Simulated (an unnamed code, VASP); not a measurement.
# One calculation of Zn, two programs

Contents of POSCAR:

```
Zn
1.0
   -1.5346452376      1.5346452376      1.5346452376
    1.5346452376     -1.5346452376      1.5346452376
    1.5346452376      1.5346452376     -1.5346452376
Zn
1
Direct
    0.0000000000      0.0000000000      0.0000000000
```

File INCAR.step1:

```
SYSTEM = Zn
PREC     = Accurate       ! precision mode
ENCUT    = 550            ! plane-wave cutoff, eV
ISMEAR   = 0              ! smearing method
SIGMA    = 0.05           ! smearing width, eV
LREAL    = .False.        ! projectors in reciprocal space
LASPH    = .True.         ! aspherical terms in the spheres
NELM     = 120            ! most SCF steps
NBANDS   = 12             ! bands
GGA      = PE             ! functional
ALGO     = Normal         ! electronic algorithm
EDIFF    = 1E-5           ! SCF threshold, eV
LWAVE    = .True.         ! write WAVECAR
LCHARG   = .False.        ! write CHGCAR
GGA_COMPAT= .False.
```

INCAR.step2

```
SYSTEM = Zn
PREC     = Accurate       ! precision mode
ENCUT    = 550            ! plane-wave cutoff, eV
EDIFF    = 1E-6           ! SCF threshold, eV
ISMEAR   = 0              ! smearing method
SIGMA    = 0.05           ! smearing width, eV
LREAL    = .False.        ! projectors in reciprocal space
LASPH    = .True.         ! aspherical terms in the spheres
NELM     = 120            ! most SCF steps
ALGO     = Normal         ! electronic algorithm
ISIF     = 2              ! what is computed and relaxed
LWAVE    = .False.        ! write WAVECAR
LCHARG   = .False.        ! write CHGCAR
METAGGA  = R2SCAN         ! meta-GGA
LMIXTAU  = .True.       
NBANDS   = 12             ! bands
ISTART   = 1            
GGA_COMPAT= .False.
```

The input KPOINTS:

```
Automatic mesh
0
Gamma
  18 18 18
  0 0 0
```

Input for the unnamed code:

```yaml
crystal:
  lattice:
    - [-1.5346452376, 1.5346452376, 1.5346452376]
    - [1.5346452376, -1.5346452376, 1.5346452376]
    - [1.5346452376, 1.5346452376, -1.5346452376]
  atoms:
    - { symbol: Zn, position: [0.0, 0.0, 0.0] }
basis:
  ecutwfc: 600
  ecutrho_ratio: 5
kpoints:
  mp_grid: { grid: [18, 18, 18] }
hamiltonian:
  xc: r2scan
scf:
  occupations: { method: gaussian, width: 0.05 }
output:
  forces: true
  stress: true
  eigenvalues: true
```

Alike in both runs: task single point; functional r2SCAN; k mesh 18 × 18 × 18; occupations gaussian, width 0.05 eV; no spin polarisation.

|  | VASP | unnamed code |
| --- | --- | --- |
| version | VASP 6.6.1 | unnamed code |
| potentials or method | VASP PAW PBE potentials, release 64 (Zn) | scalar-relativistic, plane waves, PAW |
| plane-wave cutoff (eV) | 550 | 600 |
| valence electrons in the cell | 12 | 12 |

The unnamed code gave:

| Quantity | Value |
| --- | --- |
| pressure (GPa) | 0.0 |

Task: Which values does VASP return?

Result: Pressure (GPa): 0.4.

VASP's potentials were made for PBE, not for r2SCAN.
